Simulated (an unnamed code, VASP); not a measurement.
WF: VASP beside the unnamed code

```xyz
8
Lattice="3.2934 0.0000 0.0000 -1.6467 2.8522 0.0000 0.0000 0.0000 13.7672" Properties=species:S:1:pos:R:3 pbc="T T T"
W     0.0000    1.9014    2.1615
W     1.6467    0.9507    9.0450
W     0.0000    1.9014    4.7221
W     1.6467    0.9507   11.6057
F     0.0000    1.9014    8.2879
F     1.6467    0.9507    1.4043
F     0.0000    1.9014   12.3629
F     1.6467    0.9507    5.4793
```

Change from the starting cell: species swapped into the InSe type (P6_3/mmc, No. 194).

Alike in both runs: task single point; functional PBE; k mesh 6 × 6 × 2; occupations gaussian, width 0.1 eV; no spin polarisation.

|  | VASP | unnamed code |
| --- | --- | --- |
| version | VASP 6.6.1 | unnamed code |
| potentials or method | VASP PAW PBE potentials, release 64 (W_sv, F_h) | scalar-relativistic, plane waves, PAW |
| plane-wave cutoff (eV) | 1350 | 420 |
| valence electrons in the cell | 84 | 84 |

|  | VASP | unnamed code | unnamed code less VASP |
| --- | --- | --- | --- |
| gap on the k mesh at the Fermi level (eV) | 0.58 | 0.58 | +0.006 |
| least direct gap on the mesh (eV) | 0.82 | 0.82 | +0.001 |
| pressure (GPa) | 2.4 | 1.4 | -1.00 |
| traceless stress, the component that is largest in VASP (GPa) | -17.57 | -16.94 | +0.631 |
| rms of the force components (eV/Å) | 3.138 | 3.086 | -0.0515 |

Atom by atom the forces differ by 0.061 eV/Å (rms over components). The functional is the same, so the differences come from potentials, cutoffs and numerics.

Spin-orbit coupling is off throughout.

Time and hardware:

- unnamed code: 4.2 s of wall time on 1 thread of an Arm Neoverse V2, started by `dft run input.yaml --threads 1 --pin off --max-ram 2048MiB --backend cpu --events-out ev --progress --plain --runs-dir out`.

Each time is that of a single run on a host shared with other jobs, which can slow it. A time includes anything else that the run computed. The unnamed code was a development build.
